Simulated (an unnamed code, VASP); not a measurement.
# Two plane-wave programs on Co

File INCAR:

```
PREC     = Accurate       # precision mode
ENCUT    = 600            # plane-wave cutoff, eV
EDIFF    = 1E-6           # SCF threshold, eV
ISMEAR   = -1             # smearing method
SIGMA    = 0.05           # smearing width, eV
LREAL    = F              # projectors in reciprocal space
LASPH    = T              # aspherical terms in the spheres
NELM     = 200            # most SCF steps
ALGO     = Normal         # electronic algorithm
ISIF     = 2              # what is computed and relaxed
LWAVE    = F              # write WAVECAR
LCHARG   = F              # write CHGCAR
MAGMOM   = 0 0 1.7 0 0 1.7 # initial moments
LORBIT   = 11             # projections on sites
LSORBIT  = T              # spin-orbit coupling
GGA_COMPAT= F            
LORBMOM  = T            
LMAXMIX  = 4              # l up to which the mixer works
GGA      = CA             # functional
NBANDS   = 30             # bands
```

KPOINTS

```
Automatic mesh
0
Gamma
  11 11 11
```

POSCAR

```
Co
1.0
    0.0000000000      2.3949781306      2.3949781306
    2.3949781306      0.0000000000      2.3949781306
    2.3949781306      2.3949781306      0.0000000000
Co
2
Direct
    0.1250000000      0.1250000000      0.1250000000
    0.8750000000      0.8750000000      0.8750000000
```

Input for the unnamed code:

```yaml
crystal:
  lattice:
    - [0.0, 2.3949781306, 2.3949781306]
    - [2.3949781306, 0.0, 2.3949781306]
    - [2.3949781306, 2.3949781306, 0.0]
  atoms:
    - { symbol: Co, position: [0.125, 0.125, 0.125], spin: 1.7, spin_axis: [0, 0, 1] }
    - { symbol: Co, position: [0.875, 0.875, 0.875], spin: 1.7, spin_axis: [0, 0, 1] }
hamiltonian:
  xc: lda
  pseudopotentials:
    kind: paw_fr
    paw:
      Co: "pseudopotentials/Co.paw"
basis:
  ecutwfc: 420
  fft_grid_basis: typed
kpoints:
  mp_grid: { grid: [11, 11, 11], shift: [0, 0, 0] }
magnetization:
  noncollinear: true
  spin_orbit: true
scf:
  occupations: { method: fermi_dirac, width: 0.05 }
output:
  write_density: true
  write_potential: true
  elf: true
  volumetric_format: npy
```

Alike in both runs: task single point; functional LDA; k mesh 11 × 11 × 11; occupations fermi-dirac, width 0.05 eV; non-collinear spin, spin-orbit coupling.

|  | VASP | unnamed code |
| --- | --- | --- |
| version | VASP 6.6.1 | unnamed code |
| potentials or method | VASP PAW LDA potentials, release 64 (Co) | plane waves (420 eV) with PAW, fully relativistic with spin-orbit coupling |
| plane-wave cutoff (eV) | 600 | 420 |
| valence electrons in the cell | 18 | 34 |

The unnamed code gave:

```
net moment per atom (μB) : 0.00
```

Question: Estimate VASP's values.

Answer: net moment per atom (μB): 0.03.

The unnamed code warns that its potentials were made for another functional, while VASP's fit it. LDA's correlation is that of Perdew and Zunger in VASP and of Perdew and Wang (1992) in the unnamed code. VASP's potentials hold 18 valence electrons a cell and the unnamed code's 34, so a difference there can come from the potentials and not from the codes. The unnamed code's warnings: seeded moment not kept.
